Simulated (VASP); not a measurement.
A run of VASP 6.6.1 is set up as follows.

Contents of INCAR:

```
SYSTEM = LaAl2BRu2
ALGO     = Normal         ! electronic algorithm
EDIFF    = 1E-6           ! SCF threshold, eV
ENCUT    = 420            ! plane-wave cutoff, eV
GGA      = PE             ! functional
GGA_COMPAT= .FALSE.      
ISIF     = 2              ! what is computed and relaxed
ISMEAR   = 0              ! smearing method
LASPH    = .TRUE.         ! aspherical terms in the spheres
LCHARG   = .FALSE.        ! write CHGCAR
LMAXMIX  = 6              ! l up to which the mixer works
LREAL    = .FALSE.        ! projectors in reciprocal space
LWAVE    = .FALSE.        ! write WAVECAR
NBANDS   = 33             ! bands
NELM     = 200            ! most SCF steps
PREC     = Accurate       ! precision mode
SIGMA    = 0.1            ! smearing width, eV
```

The input KPOINTS:

```
k-points
0
G
  3 3 3
  0 0 0
```

POSCAR

```
LaAl2BRu2
1.0
    4.6456970000      0.2151930000      0.0092950000
   -0.3508300000      4.4258170000     -0.1262880000
    0.2295730000     -0.0629840000      4.8930820000
La B Al Ru
1 1 2 2
Direct
    0.2335003213      0.0544191416      0.4478406655
    0.7940462979      0.2788886432      0.3060507935
    0.1818096869      0.4020375740      0.9906309766
    0.6567956089      0.6356528116      0.6185513358
    0.7802184009      0.7292667634      0.1450491758
    0.7196974242      0.1623430189      0.8479509208
```

Potentials or basis: VASP PAW PBE potentials, release 64 (La, B, Al, Ru_pv).

The run is started by

```sh
$ cat potpaw_PBE.64/La/POTCAR potpaw_PBE.64/B/POTCAR potpaw_PBE.64/Al/POTCAR potpaw_PBE.64/Ru_pv/POTCAR > POTCAR
$ mpirun -np 1 vasp_std > vasp.out
```

(1) What does it give for the largest force?

(2) Estimate the pressure.

(3) What does it give for the band gap on the k mesh?

Results:

(1) 1.992 eV/Å.

(2) 6.0 GPa.

(3) zero (bands 24 and 25 overlap by 0.32 eV).

Caveat: the k points lie up to 0.47 Å⁻¹ apart; spin-orbit coupling is left out, which moves the levels of the heavy elements.

Run time: the PBE single point behind this (6 atoms in its input) needed 49 s of wall time on one MPI rank of Intel Xeon 8481C. The host was shared, so the time is rough.
